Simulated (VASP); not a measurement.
Here is a VASP 6.6.1 calculation.

File INCAR:

```
ALGO = Normal
EDIFF = 1E-6
ENCUT = 500
GGA = PE
GGA_COMPAT = F
ISIF = 2
ISMEAR = 0
LASPH = T
LCHARG = F
LREAL = F
LWAVE = F
NBANDS = 33
NELM = 120
PREC = Accurate
SIGMA = 0.1
```

Contents of KPOINTS:

```
k-points
0
Gamma
  4 4 4
```

POSCAR

```
ZrGa2S2
1.0
    4.4687096100      0.0000000000      0.0000000000
    0.0000000000      4.4687096100      0.0000000000
    0.0000000000      0.0000000000      5.8065813800
Zr Ga S
1 2 2
Direct
    0.0000000000      0.0000000000      0.0000000000
    0.5000000000      0.5000000000      0.2131151800
    0.5000000000      0.5000000000      0.7868848200
    0.5000000000      0.0000000000      0.0000000000
    0.0000000000      0.5000000000      0.0000000000
```

Potentials or basis: VASP PAW PBE potentials, release 64 (Zr_sv, Ga_d, S).

Run with:

```console
$ cat potpaw_PBE.64/Zr_sv/POTCAR potpaw_PBE.64/Ga_d/POTCAR potpaw_PBE.64/S/POTCAR > POTCAR
$ mpirun -np 1 vasp_std > vasp.out
```

(1) What does it give for the pressure?

(2) What does it give for the largest force?

(3) Estimate the band gap on the k mesh.

Answers

(1) 28.5 GPa.

(2) 3.239 eV/Å.

(3) zero (bands 25 and 26 overlap by 2.04 eV).

Caveat: the stress differs along the axes, from 7 to 39 GPa; forces of over 1 eV/Å act on the atoms, so gaps and moduli don't describe the material at rest.

Time and hardware: the PBE single point behind this (5 atoms in its input) took 65 s (wall time) on one MPI rank of Intel Xeon 8481C. The host was shared with other jobs.
